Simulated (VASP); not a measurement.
# MgSe (lda): single point with LDA

MgSe (lda):

```
Mg Se
1.0
     0.00000    2.90641    2.90641
     2.90641    0.00000    2.90641
     2.90641    2.90641    0.00000
Mg Se
1 1
Direct
  0.00000 0.00000 0.00000
  0.25000 0.25000 0.25000
```

This cell differs from its parent crystal: strained cell.

```json
{
 "Program": "VASP 6.6.1",
 "Task": "single point",
 "Functional": "LDA",
 "Potentials or basis": "VASP PAW LDA potentials, release 64 (Mg, Se)",
 "Cutoff": "600 eV",
 "k mesh": "6 × 6 × 6",
 "Occupations": "gaussian, width 0.02 eV",
 "Spin": "no spin polarisation"
}
```

```
Pressure               : 1.5 GPa
Band gap on the k mesh : 2.70 eV, direct
```

Levels at points of the mesh, in eV from the valence-band top:
| k point | band 1 | band 2 | band 3 | band 4 | band 5 | band 6 | band 7 | band 8 |
| --- | --- | --- | --- | --- | --- | --- | --- | --- |
| (0.00, 0.00, 0.00) | -11.87 | 0.00 | 0.00 | 0.00 | 2.70 | 7.16 | 7.16 | 7.16 |
| (0.50, 0.00, 0.00) | -11.21 | -3.51 | -0.40 | -0.40 | 4.25 | 6.90 | 6.90 | 8.24 |
| (0.50, 0.50, 0.00) | -11.00 | -3.20 | -1.22 | -1.22 | 3.19 | 4.81 | 11.13 | 11.55 |

Wall time 13 s on 1 thread of AMD EPYC 7R43 64-Core Processor (Zen 3) (shared host), peak memory 0.13 GiB.

Caveat: the cell differs from its parent crystal (strained cell). A k mesh can miss the band edges.
